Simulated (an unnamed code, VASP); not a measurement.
One calculation of Li2SiN3, two programs

File INCAR:

```
  ALGO = Normal
  EDIFF = 1E-7
  ENCUT = 520
  GGA = PE
  ISIF = 2
  ISMEAR = 0
  ISPIN = 2
  LASPH = True
  LCHARG = False
  LORBIT = 11
  LREAL = False
  LWAVE = False
  MAGMOM = 0 0 0 0 0 0 1 1 1 1 1 1
  NBANDS = 41
  NELM = 150
  PREC = Accurate
  SIGMA = 0.1
```

KPOINTS

```
k-points
0
Gamma
  4 4 4
```

The input POSCAR:

```
Li2SiN3
1.0
    2.9024723061     -4.3736614563      0.0000000000
    2.9024723061      4.3736614563      0.0000000000
   -2.4114700146      0.0000000000      4.9616507757
Li Si N
4 2 6
Direct
    0.8170656718      0.2016894725      0.5146163503
    0.2016894725      0.8170656718      0.0146163503
    0.4856346198      0.4469795910      0.9324666330
    0.4469795910      0.4856346198      0.4324666330
    0.8928827386      0.0869245683      0.9915373594
    0.0869245683      0.8928827386      0.4915373594
    0.4423333727      0.8976977366      0.5945878430
    0.8976977366      0.4423333727      0.0945878430
    0.0790915700      0.0820376453      0.7822646638
    0.0820376453      0.0790915700      0.2822646638
    0.5090804706      0.8085825427      0.8095271506
    0.8085825427      0.5090804706      0.3095271506
```

Input for the unnamed code:

```yaml
crystal:
  lattice:
    - [2.9024723061, -4.3736614563, 0.0]
    - [2.9024723061, 4.3736614563, 0.0]
    - [-2.4114700146, 0.0, 4.9616507757]
  atoms:
    - { symbol: Li, position: [0.8170656718, 0.2016894725, 0.5146163503] }
    - { symbol: Li, position: [0.2016894725, 0.8170656718, 0.0146163503] }
    - { symbol: Li, position: [0.4856346198, 0.446979591, 0.932466633] }
    - { symbol: Li, position: [0.446979591, 0.4856346198, 0.432466633] }
    - { symbol: Si, position: [0.8928827386, 0.0869245683, 0.9915373594] }
    - { symbol: Si, position: [0.0869245683, 0.8928827386, 0.4915373594] }
    - { symbol: "N", position: [0.4423333727, 0.8976977366, 0.594587843], spin: 1.0 }
    - { symbol: "N", position: [0.8976977366, 0.4423333727, 0.094587843], spin: 1.0 }
    - { symbol: "N", position: [0.07909157, 0.0820376453, 0.7822646638], spin: 1.0 }
    - { symbol: "N", position: [0.0820376453, 0.07909157, 0.2822646638], spin: 1.0 }
    - { symbol: "N", position: [0.5090804706, 0.8085825427, 0.8095271506], spin: 1.0 }
    - { symbol: "N", position: [0.8085825427, 0.5090804706, 0.3095271506], spin: 1.0 }
basis:
  ecutwfc: 420
kpoints:
  mp_grid: { grid: [4, 4, 4] }
hamiltonian:
  xc: pbe
scf:
  occupations: { method: gaussian, width: 0.1 }
  lower_state_search: "off"
output:
  forces: true
  stress: true
  eigenvalues: true
  populations: true
magnetization:
  spin_polarized: true
```

Alike in both runs: task single point; functional PBE; k mesh 4 × 4 × 4; occupations gaussian, width 0.1 eV; collinear spin.

|  | VASP | unnamed code |
| --- | --- | --- |
| version | VASP 6.6.1 | unnamed code |
| potentials or method | VASP PAW PBE potentials, release 64 (Li_sv, Si, N) | scalar-relativistic, plane waves, PAW |
| plane-wave cutoff (eV) | 520 | 420 |
| valence electrons in the cell | 50 | 50 |

The unnamed code gave:

```
gap on the k mesh at the Fermi level (eV)                     : none
rms of the force components (eV/Å)                            : 0.154
net moment per atom (μB)                                      : 0.16
size of the moment on the site where the two differ most (μB) : 0.23
```

**Question.** Which values does VASP return?

**Answer.** gap on the k mesh at the Fermi level (eV): none; rms of the force components (eV/Å): 0.176; net moment per atom (μB): 0.16; size of the moment on the site where the two differ most (μB): 0.32.

Site moments also hang on the region over which each program counts them. Atom by atom the forces differ by 0.034 eV/Å (rms over components). A gap of «none» marks a metal or a gap that the smearing closes. The functional is the same, so the differences come from potentials, cutoffs and numerics.

Noted on VASP's run: the cutoff is under 1.25 times that of the potentials, so the pressure is a little rough.

Cost of the runs:

|  | unnamed code | VASP |
| --- | --- | --- |
| wall time | 32 s | not given |
| run on | 1 thread | 1 core |
| processor | Intel Xeon Platinum 8259CL (Skylake/Cascade Lake) | AMD EPYC 9R45 (Zen 5) |
| launch command | `dft run input.yaml --threads 1 --pin off --max-ram 2560MiB --backend cpu --events-out ev --progress --plain --runs-dir out` | `mpirun -np 1 vasp_std > vasp.out` |

Each run was timed once on a shared host, so it is rough. A time includes anything else that the run computed. The unnamed code was a development build. These times show the scale of the cost.
